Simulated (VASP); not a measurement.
Write the native input for VASP 6.6.1 that does the following.

```yaml
Task: single point
Functional: PBE
Potentials_or_basis: VASP PAW PBE potentials, release 64 (W_sv, C_h)
Cutoff: 1300 eV
k_mesh: 3 × 3 × 2
Occupations: tetrahedron
Spin: no spin polarisation
Dipole_correction: no
Further_INCAR_settings: ALGO = Normal; EDIFF = 1e-06; NBANDS = 23
```

The structure of W2C lies in POSCAR:

```
W2C
1.0
    3.0700456420      0.0000000000      0.0000000000
   -1.5350228210      2.6587375167      0.0000000000
    0.0000000000      0.0000000000      4.6784280000
W C
2 1
Direct
    0.3333333333      0.6666666667      0.7463310000
    0.6666666667      0.3333333333      0.2536690000
    0.0000000000      0.0000000000      0.0000000000
```

One way to write it, as run:

INCAR

```
SYSTEM = W2C
PREC     = Accurate       ! precision mode
ENCUT    = 1300           ! plane-wave cutoff, eV
EDIFF    = 1E-6           ! SCF threshold, eV
ISMEAR   = -5             ! smearing method
SIGMA    = 0.1            ! smearing width, eV
LREAL    = .FALSE.        ! projectors in reciprocal space
LASPH    = .TRUE.         ! aspherical terms in the spheres
NELM     = 120            ! most SCF steps
ALGO     = Normal         ! electronic algorithm
ISIF     = 2              ! what is computed and relaxed
LWAVE    = .FALSE.        ! write WAVECAR
LCHARG   = .FALSE.        ! write CHGCAR
GGA      = PE             ! functional
NBANDS   = 23             ! bands
GGA_COMPAT= .FALSE.
```

KPOINTS

```
Automatic mesh
0
G
  3 3 2
  0 0 0
```

Potentials or basis: VASP PAW PBE potentials, release 64 (W_sv, C_h).

Command:

```sh
$ cat potpaw_PBE.64/W_sv/POTCAR potpaw_PBE.64/C_h/POTCAR > POTCAR
$ mpirun -np 1 vasp_std > vasp.out
```

It gave:

The pressure is 3.0 GPa and the largest force is 0.400 eV/Å. The band gap on the k mesh is zero (bands 16 and 17 overlap by 1.99 eV).

Caveat: the k points lie up to 0.79 Å⁻¹ apart, too coarse for converged energies and pressures of a metal; spin-orbit coupling is left out, which moves the levels of the heavy elements; tetrahedron occupations give inexact forces and stress in metals.

Run time: 44 s on 1 thread of Intel(R) Xeon(R) Platinum 8259CL CPU @ 2.50GHz (Skylake/Cascade Lake), with other jobs on the host, peak memory 0.26 GiB.
